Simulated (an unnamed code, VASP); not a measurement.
Two plane-wave programs on CaSe

INCAR

```
PREC = Accurate ; ENCUT = 500
EDIFF = 1E-6 ; ISMEAR = 0
SIGMA = 0.1 ; LREAL = F
LASPH = T ; NELM = 120
ALGO = Normal ; ISIF = 2
LWAVE = F ; LCHARG = F
GGA = PS ; NBANDS = 15
GGA_COMPAT = F
```

The input KPOINTS:

```
Automatic mesh
0
Gamma
  6 6 6
```

File POSCAR:

```
CaSe
1.0
    0.0000000000      3.2333460577      3.2333460577
    3.2333460577      0.0000000000      3.2333460577
    3.2333460577      3.2333460577      0.0000000000
Ca Se
1 1
Direct
    0.0000000000      0.0000000000      0.0000000000
    0.2500000000      0.2500000000      0.2500000000
```

Input for the unnamed code:

```yaml
crystal:
  lattice:
    - [0.0, 3.2333460577, 3.2333460577]
    - [3.2333460577, 0.0, 3.2333460577]
    - [3.2333460577, 3.2333460577, 0.0]
  atoms:
    - { symbol: Ca, position: [0.0, 0.0, 0.0] }
    - { symbol: Se, position: [0.25, 0.25, 0.25] }
basis:
  ecutwfc: 420
kpoints:
  mp_grid: { grid: [6, 6, 6] }
hamiltonian:
  xc: pbesol
scf:
  occupations: { method: gaussian, width: 0.1 }
output:
  forces: true
  stress: true
  eigenvalues: true
```

Alike in both runs: task single point; functional PBEsol; k mesh 6 × 6 × 6; occupations gaussian, width 0.1 eV; no spin polarisation.

```csv
,VASP,unnamed code
version,VASP 6.6.1,unnamed code
potentials or method,"VASP PAW PBE potentials, release 64 (Ca_sv, Se)","scalar-relativistic, plane waves, PAW"
plane-wave cutoff (eV),500,420
valence electrons in the cell,16,26
```

```csv
,VASP,unnamed code,unnamed code less VASP
gap on the k mesh at the Fermi level (eV),3.18,3.18,0.000
least direct gap on the mesh (eV),3.30,3.30,-0.002
pressure (GPa),0.7,0.6,-0.13
```

VASP's potentials were made for PBE, not for PBEsol. The functional is the same, so the differences come from potentials, cutoffs and numerics. VASP's potentials hold 16 valence electrons a cell and the unnamed code's 26, so a difference there can come from the potentials and not from the codes.

Time and hardware:

- unnamed code: 1.9 s of wall time on 1 thread of an Arm Neoverse V1, started by `dft run input.yaml --threads 1 --pin off --max-ram 2560MiB --backend cpu --events-out ev --progress --plain --runs-dir out`.

Each time is that of a single run on a host shared with other jobs, which can slow it. A time includes anything else that the run computed. The unnamed code was a development build.
